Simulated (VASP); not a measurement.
A run of VASP 6.6.1:

Contents of INCAR:

```
SYSTEM = Sn3Te
ALGO = Normal
EDIFF = 1E-6
ENCUT = 500
GGA_COMPAT = .FALSE.
ISIF = 2
ISMEAR = -1
LASPH = .TRUE.
LCHARG = .FALSE.
LREAL = .FALSE.
LWAVE = .FALSE.
NBANDS = 32
NELM = 120
PREC = Accurate
SIGMA = 0.1
```

File KPOINTS:

```
k-points
0
G
  5 5 5
  0 0 0
```

Contents of POSCAR:

```
Sn3Te
1.0
    4.7540183551      0.0000000000      0.0000000000
    0.0000000000      4.7540183551      0.0000000000
    0.0000000000      0.0000000000      4.7540183551
Te Sn
1 3
Direct
    0.0000000000      0.0000000000      0.0000000000
    0.0000000000      0.5000000000      0.5000000000
    0.5000000000      0.0000000000      0.5000000000
    0.5000000000      0.5000000000      0.0000000000
```

Potentials or basis: VASP PAW LDA potentials, release 64 (Te, Sn_d).

Launch:

```sh
$ cat potpaw_LDA.64/Te/POTCAR potpaw_LDA.64/Sn_d/POTCAR > POTCAR
$ mpirun -np 1 vasp_std > vasp.out
```

Hardware: 1 thread of Intel(R) Xeon(R) Processor (Emerald Rapids), on a shared host.

Problem. How long does it take, and how much memory?

Solution. It took 25 s on 1 thread of Intel(R) Xeon(R) Processor (Emerald Rapids), on a shared host, peak memory 0.18 GiB. Counts: scf iterations 11, k points 10.
